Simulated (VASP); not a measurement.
# V2O5 (P6/mmm) in VASP: a series of runs

The runs below take V2O5 through single point, relaxation of cell and atoms, with PBE.

All numbers are computed with VASP 6.6.1; they aren't measurements. Logs are shortened: lines on timing, memory, paths and dates and some standing lists are left out, and cuts for length are marked.

## Step 1: The cell of the first run

The structure is hexagonal, space group P6/mmm (No. 191). The conventional cell has a = 6.166 Å, b = 6.166 Å, c = 3.657 Å, α = 90.00°, β = 90.00°, γ = 120.00°. V (site symmetry -6m2) has 5 O at 1.78 to 1.83 Å within 2.4 Å. Within 2.4 Å of O (site symmetry -6m2) lie 2 V at 1.83 Å. Within 2.4 Å of O (site symmetry mmm) lie 2 V at 1.78 Å.

The cell was generated, and may not be a known phase.

## Step 2: Single point, PBE

INCAR reads:

```
  PREC = Accurate
  ENCUT = 520
  EDIFF = 1E-7
  ISMEAR = 0
  SIGMA = 0.1
  LREAL = False
  LASPH = True
  NELM = 80
  ALGO = Normal
  ISIF = 2
  LWAVE = False
  LCHARG = False
  GGA = PE
  NBANDS = 37
```

KPOINTS reads:

```
Automatic mesh
0
Gamma
  3 3 6
```

POSCAR reads:

```
V2O5
1.0
    6.1658512873      0.0000000000      0.0000000000
   -3.0829256437      5.3397838508      0.0000000000
    0.0000000000      0.0000000000      3.6565627282
V O
2 5
Direct
    0.3333333333      0.6666666667      0.5000000000
    0.6666666667      0.3333333333      0.5000000000
    0.3333333333      0.6666666667      0.0000000000
    0.0000000000      0.5000000000      0.5000000000
    0.5000000000      0.5000000000      0.5000000000
    0.5000000000      0.0000000000      0.5000000000
    0.6666666667      0.3333333333      0.0000000000
```

Potentials or basis: VASP PAW PBE potentials, release 64 (V_sv, O).

Started as:

```bash
$ cat potpaw_PBE.64/V_sv/POTCAR potpaw_PBE.64/O/POTCAR > POTCAR
$ mpirun -np 1 vasp_std > vasp.out
```

OUTCAR:

```text
PREC = Accurate
   ENCUT = 520
   EDIFF = 1E-7
   ISMEAR = 0
   LREAL = False
   LASPH = True
   NELM = 80
   ISIF = 2
   GGA = PE

 ion  position               nearest neighbor table
   1  0.333  0.667  0.500-   4 1.78   6 1.78   5 1.78   3 1.83   3 1.83
   2  0.667  0.333  0.500-   4 1.78   6 1.78   5 1.78   7 1.83   7 1.83
   3  0.333  0.667  0.000-   1 1.83   1 1.83
   4  0.000  0.500  0.500-   1 1.78   2 1.78
   5  0.500  0.500  0.500-   1 1.78   2 1.78
   6  0.500  0.000  0.500-   1 1.78   2 1.78
   7  0.667  0.333  0.000-   2 1.83   2 1.83

  LATTYP: Found a hexagonal cell.
 ALAT       =     6.1658512873
 C/A-ratio  =     0.5930345313

  Lattice vectors:

 A1 = (   6.1658512873,   0.0000000000,   0.0000000000)
 A2 = (  -3.0829256437,   5.3397838508,   0.0000000000)
 A3 = (   0.0000000000,   0.0000000000,   3.6565627282)

Analysis of symmetry for initial positions (statically):
=====================================================================
 Subroutine PRICEL returns:
 Original cell was already a primitive cell.

 Routine SETGRP: Setting up the symmetry group for a
 hexagonal supercell.

 Subroutine GETGRP returns: Found 24 space group operations
 (whereof 24 operations were pure point group operations)
 out of a pool of 24 trial point group operations.

The static configuration has the point symmetry D_6h.

Analysis of symmetry for dynamics (positions and initial velocities):
=====================================================================
 Subroutine PRICEL returns:
 Original cell was already a primitive cell.

 Routine SETGRP: Setting up the symmetry group for a
 hexagonal supercell.

 Subroutine GETGRP returns: Found 24 space group operations
 (whereof 24 operations were pure point group operations)
 out of a pool of 24 trial point group operations.

The dynamic configuration has the point symmetry D_6h.

 Subroutine INISYM returns: Found 24 space group operations
 (whereof 24 operations are pure point group operations),
 and found     1 'primitive' translations

----------------------------------------------------------------------------------------

                                     Primitive cell

  volume of cell :     120.3898

  direct lattice vectors                    reciprocal lattice vectors
     6.165851287  0.000000000  0.000000000     0.162183607  0.093636749  0.000000000
    -3.082925644  5.339783851  0.000000000     0.000000000  0.187273498  0.000000000
     0.000000000  0.000000000  3.656562728     0.000000000  0.000000000  0.273480882

  length of vectors
     6.165851287  6.165851287  3.656562728     0.187273498  0.187273498  0.273480882

  position of ions in fractional coordinates (direct lattice)
     0.333333333  0.666666667  0.500000000
     0.666666667  0.333333333  0.500000000
     0.333333333  0.666666667  0.000000000
     0.000000000  0.500000000  0.500000000
     0.500000000  0.500000000  0.500000000
     0.500000000  0.000000000  0.500000000
     0.666666667  0.333333333  0.000000000

  ion indices of the primitive-cell ions
   primitive index   ion index
                 1           1
                 2           2
                 3           3
                 4           4
                 5           5
                 6           6
                 7           7

----------------------------------------------------------------------------------------

 KPOINTS: Automatic mesh

Automatic generation of k-mesh.
 Grid dimensions read from file:
 generate k-points for:    3    3    6

 Generating k-lattice:

  Cartesian coordinates                     Fractional coordinates (reciprocal lattice)
     0.054061202  0.031212250  0.000000000     0.333333333  0.000000000  0.000000000
     0.000000000  0.062424499  0.000000000     0.000000000  0.333333333  0.000000000
     0.000000000  0.000000000  0.045580147     0.000000000  0.000000000  0.166666667

  Length of vectors
     0.062424499  0.062424499  0.045580147

  Shift w.r.t. Gamma in fractional coordinates (k-lattice)
     0.000000000  0.000000000  0.000000000

 Subroutine IBZKPT returns following result:
 ===========================================

 Found     12 irreducible k-points:

 Following reciprocal coordinates:
            Coordinates               Weight
  0.000000  0.000000  0.000000      1.000000
  0.333333  0.000000  0.000000      6.000000
  0.333333  0.333333  0.000000      2.000000
  0.000000  0.000000  0.166667      2.000000
  0.333333  0.000000  0.166667     12.000000
  0.333333  0.333333  0.166667      4.000000
  0.000000  0.000000  0.333333      2.000000
  0.333333  0.000000  0.333333     12.000000
  0.333333  0.333333  0.333333      4.000000
  0.000000  0.000000  0.500000      1.000000
  0.333333  0.000000  0.500000      6.000000
  0.333333  0.333333  0.500000      2.000000
   k-points           NKPTS =     12   k-points in BZ     NKDIM =     12   number of bands    NBANDS=     37
   number of dos      NEDOS =    301   number of ions     NIONS =      7
   total plane-waves  NPLWV =  64512
   dimension x,y,z NGX =    48 NGY =   48 NGZ =   28
   dimension x,y,z NGXF=    96 NGYF=   96 NGZF=   56
   ions per type =               2   5
   NGX,Y,Z   is equivalent  to a cutoff of  12.94, 12.94, 12.73 a.u.
   NGXF,Y,Z  is equivalent  to a cutoff of  25.88, 25.88, 25.46 a.u.
 SYSTEM =  unknown system
   PREC   = accura    normal or accurate (medium, high low for compatibility)
   ISTART =      0    job   : 0-new  1-cont  2-samecut
   ICHARG =      2    charge: 1-file 2-atom 10-const
   ISPIN  =      1    spin polarized calculation?
   LNONCOLLINEAR =      F non collinear calculations
   LSORBIT =      F    spin-orbit coupling
   LASPH  =      T    aspherical Exc in radial PAW
   ENCUT  =  520.0 eV  38.22 Ry    6.18 a.u.  11.46 11.46  6.80*2*pi/ulx,y,z
   NELM   =     80;   NELMIN=  2; NELMDL= -5     # of ELM steps
   EDIFF  = 0.1E-06   stopping-criterion for ELM
   LREAL  =      F    real-space projection
   EDIFFG = 0.1E-05   stopping-criterion for IOM
   NSW    =      0    number of steps for IOM
   IBRION =     -1    ionic relax: 0-MD 1-quasi-New 2-CG
   NFREE  =      0    steps in history (QN), initial steepest desc. (CG)
   ISIF   =      2    stress and relaxation
   ISYM   =      2    0-nonsym 1-usesym 2-fastsym
   POTIM  = 0.5000    time-step for ionic-motion
   TEBEG  =    0.0;   TEEND  =   0.0 temperature during run
   PSTRESS=    0.0 pullay stress
   NELECT =      56.0000    total number of electrons
   NUPDOWN=      -1.0000    fix difference up-down
   EMIN   =  10.00;   EMAX   =-10.00  energy-range for DOS
   EFERMI =   0.00;   METHOD = LEGACY
   ISMEAR =     0;   SIGMA  =   0.10  broadening in eV -4-tet -1-fermi 0-gaus
   EFERMI_NEDOS =   21; number of points for ismear=-14 and -15
   IALGO  =     38    algorithm
   IMIX   =      4    mixing-type and parameters
     AMIX     =   0.40;   BMIX     =  1.00
     AMIX_MAG =   1.60;   BMIX_MAG =  1.00
  volume/ion in A,a.u.               =      17.20       116.06
  Fermi-wavevector in a.u.,A,eV,Ry     =   1.268453  2.397028 21.891394  1.608972
  Thomas-Fermi vector in A             =   2.401547
   LORBIT       =      0    0 simple, 1 ext, 2 COOP (PROOUT), +10 PAW based schemes
   GGA     = PE    functional components
   LHFCALC =     F    Hartree Fock is set to
   AEXX    =    0.0000 exact exchange contribution
   IVDW    =     0    specifies the selected vdW correction
   LEPSILON=     F    determine dielectric tensor
   LRPA    =     F    only Hartree local field effects (RPA)
 non-spin polarized calculation
 Gauss-broadening in eV      SIGMA  =   0.10
  energy-cutoff  :      520.00
  volume of cell :      120.39
 maximum number of plane-waves:      3266
 NGX is ok and might be reduce to    48
   NGX = 23   NGY = 23   NGZ = 13

 number of electron      56.0000007 magnetization

 Free energy of the ion-electron system (eV)
  ---------------------------------------------------
  ext. energy  EPLUGINS =         0.00000000
  ---------------------------------------------------
  free energy    TOTEN  =       -57.78914463 eV

  energy without entropy =      -57.78134100  energy(sigma->0) =      -57.78524281

 E-fermi :  -0.1039     XC(G=0):  -7.8868

 val. band max:       -0.1788831859   @ k =   0.0000   0.0000   0.5000
 cond. band min:      -0.0211724101   @ k =   0.0000   0.0000   0.0000
 fundamental gap:      0.1577107758
 Fermi energy:        -0.1038977280

 k-point     1 :       0.0000    0.0000    0.0000
  band No.  band energies     occupation
      1     -65.5593      2.00000
      2     -65.5561      2.00000
      3     -39.5145      2.00000
      4     -39.5145      2.00000
      5     -39.4600      2.00000
      6     -39.4600      2.00000
[... 29 lines left out ...]
     36       3.9503      0.00000
     37       4.6463      0.00000

 k-point     2 :       0.3333    0.0000    0.0000
  band No.  band energies     occupation
      1     -65.5586      2.00000
      2     -65.5567      2.00000
      3     -39.5159      2.00000
      4     -39.5039      2.00000
      5     -39.4707      2.00000
      6     -39.4585      2.00000
[... 29 lines left out ...]
     36       3.7728      0.00000
     37       4.0038      0.00000

 k-point     3 :       0.3333    0.3333    0.0000
  band No.  band energies     occupation
      1     -65.5577      2.00000
      2     -65.5577      2.00000
      3     -39.5172      2.00000
      4     -39.4873      2.00000
      5     -39.4873      2.00000
      6     -39.4571      2.00000
[... 29 lines left out ...]
     36       3.0890      0.00000
     37       3.9287      0.00000

 k-point     4 :       0.0000    0.0000    0.1667
  band No.  band energies     occupation
      1     -65.5589      2.00000
      2     -65.5557      2.00000
      3     -39.5138      2.00000
      4     -39.5138      2.00000
      5     -39.4593      2.00000
      6     -39.4593      2.00000
[... 29 lines left out ...]
     36       4.6322      0.00000
     37       4.6322      0.00000

 k-point     5 :       0.3333    0.0000    0.1667
  band No.  band energies     occupation
      1     -65.5583      2.00000
      2     -65.5564      2.00000
      3     -39.5152      2.00000
      4     -39.5032      2.00000
      5     -39.4700      2.00000
      6     -39.4579      2.00000
[... 29 lines left out ...]
     36       3.9861      0.00000
     37       4.4557      0.00000

 k-point     6 :       0.3333    0.3333    0.1667
  band No.  band energies     occupation
      1     -65.5573      2.00000
      2     -65.5573      2.00000
      3     -39.5166      2.00000
      4     -39.4867      2.00000
      5     -39.4867      2.00000
      6     -39.4565      2.00000
[... 29 lines left out ...]
     36       3.0720      0.00000
     37       4.7361      0.00000

 k-point     7 :       0.0000    0.0000    0.3333
  band No.  band energies     occupation
      1     -65.5583      2.00000
      2     -65.5551      2.00000
      3     -39.5124      2.00000
      4     -39.5124      2.00000
      5     -39.4581      2.00000
      6     -39.4581      2.00000
[... 29 lines left out ...]
     36       4.5895      0.00000
     37       4.6051      0.00000

 k-point     8 :       0.3333    0.0000    0.3333
  band No.  band energies     occupation
      1     -65.5576      2.00000
      2     -65.5557      2.00000
      3     -39.5138      2.00000
      4     -39.5018      2.00000
      5     -39.4688      2.00000
      6     -39.4567      2.00000
[... 29 lines left out ...]
     36       3.9247      0.00000
     37       5.4345      0.00000

 k-point     9 :       0.3333    0.3333    0.3333
  band No.  band energies     occupation
      1     -65.5567      2.00000
      2     -65.5567      2.00000
      3     -39.5152      2.00000
      4     -39.4853      2.00000
      5     -39.4853      2.00000
      6     -39.4553      2.00000
[... 29 lines left out ...]
     36       2.9853      0.00000
     37       6.0385      0.00000

 k-point    10 :       0.0000    0.0000    0.5000
  band No.  band energies     occupation
      1     -65.5579      2.00000
      2     -65.5547      2.00000
      3     -39.5117      2.00000
      4     -39.5117      2.00000
      5     -39.4575      2.00000
      6     -39.4575      2.00000
[... 29 lines left out ...]
     36       4.5551      0.00000
     37       5.0861      0.00000

 k-point    11 :       0.3333    0.0000    0.5000
  band No.  band energies     occupation
      1     -65.5572      2.00000
      2     -65.5554      2.00000
      3     -39.5131      2.00000
      4     -39.5012      2.00000
      5     -39.4681      2.00000
      6     -39.4561      2.00000
[... 29 lines left out ...]
     36       3.8649      0.00000
     37       5.8770      0.00000

 k-point    12 :       0.3333    0.3333    0.5000
  band No.  band energies     occupation
      1     -65.5563      2.00000
      2     -65.5563      2.00000
      3     -39.5145      2.00000
      4     -39.4847      2.00000
      5     -39.4847      2.00000
      6     -39.4547      2.00000
[... 29 lines left out ...]
     36       2.8184      0.00000
     37       6.5592      0.00000

------------------------ aborting loop because EDIFF is reached ----------------------------------------

  FORCE on cell =-STRESS in cart. coord.  units (eV):
  Direction    XX          YY          ZZ          XY          YZ          ZX
  --------------------------------------------------------------------------------------
  -------------------------------------------------------------------------------------
  Total        0.4316894      0.4316894      0.3939917     -0.0000000     -0.0000000      0.0000000
  in kB        5.7450283      5.7450283      5.2433380     -0.0000000     -0.0000000      0.0000000
  external PRESSURE =       5.5777982 kB  Pullay stress =       0.0000000 kB

 VOLUME and BASIS-vectors are now :
 -----------------------------------------------------------------------------
  energy-cutoff  :      520.00
  volume of cell :      120.39
      direct lattice vectors                 reciprocal lattice vectors
     6.165851287  0.000000000  0.000000000     0.162183607  0.093636749  0.000000000
    -3.082925644  5.339783851  0.000000000     0.000000000  0.187273498  0.000000000
     0.000000000  0.000000000  3.656562728     0.000000000  0.000000000  0.273480882

 POSITION                                       TOTAL-FORCE (eV/Angst)
 -----------------------------------------------------------------------------------
     -0.00000      3.55986      1.82828         0.000000      0.000000     -0.000000
      3.08293      1.77993      1.82828        -0.000000      0.000000      0.000000
     -0.00000      3.55986      0.00000        -0.000000      0.000000     -0.000000
     -1.54146      2.66989      1.82828         0.000000      0.000000      0.000000
      1.54146      2.66989      1.82828         0.000000      0.000000      0.000000
      3.08293      0.00000      1.82828         0.000000      0.000000      0.000000
      3.08293      1.77993      0.00000         0.000000     -0.000000      0.000000
 -----------------------------------------------------------------------------------
    total drift:                               -0.000000      0.000000     -0.000000

  FREE ENERGIE OF THE ION-ELECTRON SYSTEM (eV)
  ---------------------------------------------------
  free  energy   TOTEN  =       -57.7891446251 eV

  energy  without entropy=      -57.7813410016  energy(sigma->0) =      -57.78524281
```

Run time: 2.1 min. Hardware: 1 thread of Oxide Virtual Turin-like, shared host; peak memory 0.21 GiB.

What came out:

| Property | Result |
| --- | --- |
| Free energy | -57.7891 eV |
| Pressure | 0.6 GPa |
| Band gap on the k mesh | 0.16 eV (least direct gap 0.69 eV) |

Caveat: semilocal functionals underestimate gaps, and a narrow one can read as zero. A k mesh can miss the band edges.

(Part 1 of 3 ends here.)
